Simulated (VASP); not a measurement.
# K2TaH6 (I4/mmm) in VASP: notebook, part 2 of 2

VASP 6.6.1. The steps go on from the part before.

## (3) Single point, PBE

The input, INCAR:

```
PREC     = Accurate       # precision mode
ENCUT    = 520            # plane-wave cutoff, eV
EDIFF    = 1E-6           # SCF threshold, eV
ISMEAR   = 0              # smearing method
SIGMA    = 0.1            # smearing width, eV
LREAL    = F              # projectors in reciprocal space
LASPH    = T              # aspherical terms in the spheres
NELM     = 100            # most SCF steps
ALGO     = Normal         # electronic algorithm
ISIF     = 2              # what is computed and relaxed
LWAVE    = F              # write WAVECAR
LCHARG   = T              # write CHGCAR
GGA      = PE             # functional
LELF     = T              # ELF
LVHAR    = T            
NBANDS   = 28             # bands
```

The input, KPOINTS:

```
regular mesh
0
Gamma
  4 4 4
```

The input, POSCAR:

```
K2TaH6
1.0
   -3.1549339300      3.1549339300      3.2437506700
    3.1549339300     -3.1549339300      3.2437506700
    3.1549339300      3.1549339300     -3.2437506700
K Ta H
2 1 6
Direct
    0.7500000000      0.2500000000      0.5000000000
    0.2500000000      0.7500000000      0.5000000000
    0.0000000000      0.0000000000      0.0000000000
    0.7937900100      0.7937900100      0.5875800300
    0.7937900100      0.2062099900      0.0000000000
    0.2062099900      0.2062099900      0.4124199700
    0.2062099900      0.7937900100      0.0000000000
    0.6500600000      0.6500600000      0.0000000000
    0.3499400000      0.3499400000      0.0000000000
```

Potentials or basis: VASP PAW PBE potentials, release 64 (K_sv, Ta_pv, H).

Command:

```console
$ cat potpaw_PBE.64/K_sv/POTCAR potpaw_PBE.64/Ta_pv/POTCAR potpaw_PBE.64/H/POTCAR > POTCAR
$ mpirun -np 1 vasp_std > vasp.out
```

OUTCAR:

```text
PREC = Accurate
   ENCUT = 520
   EDIFF = 1E-6
   ISMEAR = 0
   LREAL = F
   LASPH = T
   NELM = 100
   ISIF = 2
   GGA = PE

 ion  position               nearest neighbor table
   1  0.750  0.250  0.500-   2 3.24   2 3.24   3 3.55   3 3.55   3 3.55   3 3.55
   2  0.250  0.750  0.500-   1 3.24   1 3.24   3 3.55   3 3.55   3 3.55   3 3.55
   3  0.000  0.000  0.000-   4 1.84   6 1.84   5 1.84   7 1.84   1 3.55   2 3.55   1 3.55   2 3.55
                             1 3.55   2 3.55   1 3.55   2 3.55
   4  0.794  0.794  0.588-   3 1.84
   5  0.794  0.206  0.000-   3 1.84
   6  0.206  0.206  0.412-   3 1.84
   7  0.206  0.794  0.000-   3 1.84
   8  0.650  0.650  0.000-
   9  0.350  0.350  0.000-

  LATTYP: Found a body centered tetragonal cell.
 ALAT       =     6.3098678600
 C/A-ratio  =     1.0281516957

  Lattice vectors:

 A1 = (  -3.1549339300,   3.1549339300,   3.2437506700)
 A2 = (   3.1549339300,  -3.1549339300,   3.2437506700)
 A3 = (   3.1549339300,   3.1549339300,  -3.2437506700)

Analysis of symmetry for initial positions (statically):
[... 181 lines left out ...]
 Fermi energy:         0.1538892963

 k-point     1 :       0.0000    0.0000    0.0000
  band No.  band energies     occupation
      1     -35.4829      2.00000
      2     -35.2268      2.00000
      3     -35.2268      2.00000
      4     -29.9218      2.00000
      5     -29.8035      2.00000
      6     -13.9329      2.00000
[... 392 lines left out ...]
     27       6.6166      0.00000
     28       6.9407      0.00000

------------------------ aborting loop because EDIFF is reached ----------------------------------------

  FORCE on cell =-STRESS in cart. coord.  units (eV):
  Direction    XX          YY          ZZ          XY          YZ          ZX
  --------------------------------------------------------------------------------------
  -------------------------------------------------------------------------------------
  Total        3.4352015      3.4352015     -3.6264047      0.0000000      0.0000000     -0.0000000
  in kB       42.6162085     42.6162085    -44.9882249      0.0000000      0.0000000     -0.0000000
  external PRESSURE =      13.4147307 kB  Pullay stress =       0.0000000 kB

 VOLUME and BASIS-vectors are now :
 -----------------------------------------------------------------------------
  energy-cutoff  :      520.00
  volume of cell :      129.15
      direct lattice vectors                 reciprocal lattice vectors
    -3.154933930  3.154933930  3.243750670     0.000000000  0.158481924  0.154142550
     3.154933930 -3.154933930  3.243750670     0.158481924  0.000000000  0.154142550
     3.154933930  3.154933930 -3.243750670     0.158481924  0.158481924  0.000000000

 POSITION                                       TOTAL-FORCE (eV/Angst)
 -----------------------------------------------------------------------------------
      0.00000      3.15493      1.62188        -0.000000     -0.000000     -0.000000
      3.15493      0.00000      1.62188        -0.000000     -0.000000     -0.000000
      0.00000      0.00000      0.00000        -0.000000     -0.000000     -0.000000
      1.85378      1.85378      3.24375        -0.248124     -0.248124     -0.000000
     -1.85378      1.85378      3.24375         0.248124     -0.248124     -0.000000
      1.30116      1.30116      0.00000         0.248124      0.248124      0.000000
      1.85378     -1.85378      3.24375        -0.248124      0.248124     -0.000000
      0.00000      0.00000      4.21727         0.000000     -0.000000      1.957121
      0.00000      0.00000      2.27024        -0.000000     -0.000000     -1.957121
 -----------------------------------------------------------------------------------
    total drift:                               -0.000000      0.000000      0.000000

  FREE ENERGIE OF THE ION-ELECTRON SYSTEM (eV)
  ---------------------------------------------------
  free  energy   TOTEN  =       -31.1086269876 eV

  energy  without entropy=      -31.0578028566  energy(sigma->0) =      -31.08321492
```

It took 82 s on 1 thread of Intel Xeon 6975P-C (Granite Rapids), shared host; peak memory 0.27 GiB.

Results:

* Free energy: -31.1086 eV
* Pressure: 1.3 GPa
* Largest force: 1.957 eV/Å
* Band gap on the k mesh: zero (an odd number of electrons rules out a gap without spin polarisation)

Forces on the atoms (eV/Å):
```
K    0.000  0.000  0.000
K    0.000  0.000  0.000
Ta   0.000  0.000  0.000
H   -0.248 -0.248  0.000
H    0.248 -0.248  0.000
H    0.248  0.248  0.000
H   -0.248  0.248  0.000
H    0.000  0.000  1.957
H    0.000  0.000 -1.957
```

Levels at points of the mesh, in eV from the Fermi level:
```tsv
k point	band 15	band 16	band 17	band 18	band 19	band 20
(0.00, 0.00, 0.00)	-2.14	-2.14	-0.50	0.14	0.17	0.17
(0.50, 0.00, 0.00)	-2.21	-2.19	-1.47	-0.02	0.15	0.29
(0.50, 0.50, 0.00)	-3.04	-1.78	-0.51	-0.17	0.09	0.35
(0.50, 0.50, 0.50)	-2.42	-2.42	-1.12	-0.27	0.47	0.47
```

Caveat: the stress differs along the axes, from -4 to 4 GPa; spin-orbit coupling is left out, which moves the levels of the heavy elements; an odd number of electrons without spin polarisation forces a metal; a magnetic or distorted state may lie lower.
